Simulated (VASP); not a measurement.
NbRu, 2 atoms in the cell. Symmetry: Pm-3m, No. 221, cubic system. The conventional cell has a = 3.184 Å, b = 3.184 Å, c = 3.184 Å, α = 90.00°, β = 90.00°, γ = 90.00°. Within 3.6 Å of Ru (site symmetry m-3m) lie 8 Nb at 2.76 Å and 6 Ru at 3.18 Å. Within 3.6 Å of Nb (site symmetry m-3m) lie 8 Ru at 2.76 Å and 6 Nb at 3.18 Å. 

```yaml
Program: VASP 6.6.1
Task: single point
Functional: LDA
Potentials_or_basis: VASP PAW LDA potentials, release 64 (Ru_pv, Nb_sv)
Cutoff: 500 eV
k_mesh: 13 × 13 × 13
Occupations: gaussian, width 0.05 eV
Spin: no spin polarisation
Dipole_correction: no
Further_INCAR_settings: ALGO = Normal; EDIFF = 1e-06; NBANDS = 20
```

Potentials or basis: VASP PAW LDA potentials, release 64 (Ru_pv, Nb_sv).

The run is started by

```sh
$ cat potpaw_LDA.64/Ru_pv/POTCAR potpaw_LDA.64/Nb_sv/POTCAR > POTCAR
$ mpirun -np 1 vasp_std > vasp.out
```

Hardware: 1 thread of Intel Xeon 8481C (shared host).

Task: How long does it take, and how much memory?

Result: It took 20 s on 1 thread of Intel Xeon 8481C, with other jobs on the host, peak memory 0.17 GiB. Counts: scf iterations 13, k points 84.
